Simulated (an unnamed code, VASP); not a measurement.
**CaSe: VASP beside the unnamed code**

INCAR

```
  PREC = Accurate
  ENCUT = 520
  EDIFF = 1E-6
  ISMEAR = -1
  SIGMA = 0.03
  LREAL = F
  LASPH = T
  NELM = 80
  ALGO = Normal
  ISIF = 2
  LWAVE = F
  LCHARG = F
  GGA = CA
  NBANDS = 15
```

File KPOINTS:

```
regular mesh
0
Gamma
  9 9 9
```

File POSCAR:

```
CaSe
1.0
    0.0000000000      2.9852016162      2.9405357242
    2.9852016162      0.0000000000      2.9405357242
    2.9852016162      2.9852016162      0.0000000000
Ca Se
1 1
Direct
    0.0000000000      0.0000000000      0.0000000000
    0.5000000000      0.5000000000      0.5000000000
```

Input for the unnamed code:

```yaml
crystal:
  lattice:
    - [0.0, 2.9852016162, 2.9405357242]
    - [2.9852016162, 0.0, 2.9405357242]
    - [2.9852016162, 2.9852016162, 0.0]
  atoms:
    - { symbol: Ca, position: [0.0, 0.0, 0.0] }
    - { symbol: Se, position: [0.5, 0.5, 0.5] }
kpoints:
  mp_grid: { grid: [9, 9, 9] }
scf:
  occupations: { method: fermi_dirac, width: 0.03 }
hamiltonian:
  xc: lda
  pseudopotentials: { kind: all_electron, lapw: { basis_error: 0.00025 } }
output:
  forces: true
  stress: true
  eigenvalues: true
```

Change from the starting cell: z stretched by -1 % at fixed volume.

Alike in both runs: task single point; functional LDA; k mesh 9 × 9 × 9; occupations fermi-dirac, width 0.03 eV; no spin polarisation.

|  | VASP | unnamed code |
| --- | --- | --- |
| version | VASP 6.6.1 | unnamed code |
| potentials or method | VASP PAW LDA potentials, release 64 (Ca_sv, Se), cutoff 520 eV | all-electron LAPW, scalar-relativistic |

|  | VASP | unnamed code | unnamed code less VASP |
| --- | --- | --- | --- |
| gap on the k mesh at the Fermi level (eV) | 1.92 | 1.94 | +0.015 |
| pressure (GPa) | -3.5 | -3.7 | -0.22 |
| traceless stress, the component that is largest in VASP (GPa) | 0.81 | 0.79 | -0.020 |

LDA's correlation is that of Perdew and Zunger in VASP and of Perdew and Wang (1992) in the unnamed code. The unnamed code ran all-electron here, and VASP with PAW potentials.

Run times:

- unnamed code: 15 s of wall time on 1 thread of an Arm Neoverse V1, started by `dft run input.yaml --threads 1 --pin off --max-ram 2048MiB --backend cpu --events-out ev --progress --plain --runs-dir out`.

Each run was timed once on a shared host, so it is rough. A time includes anything else that the run computed. The unnamed code was a development build.
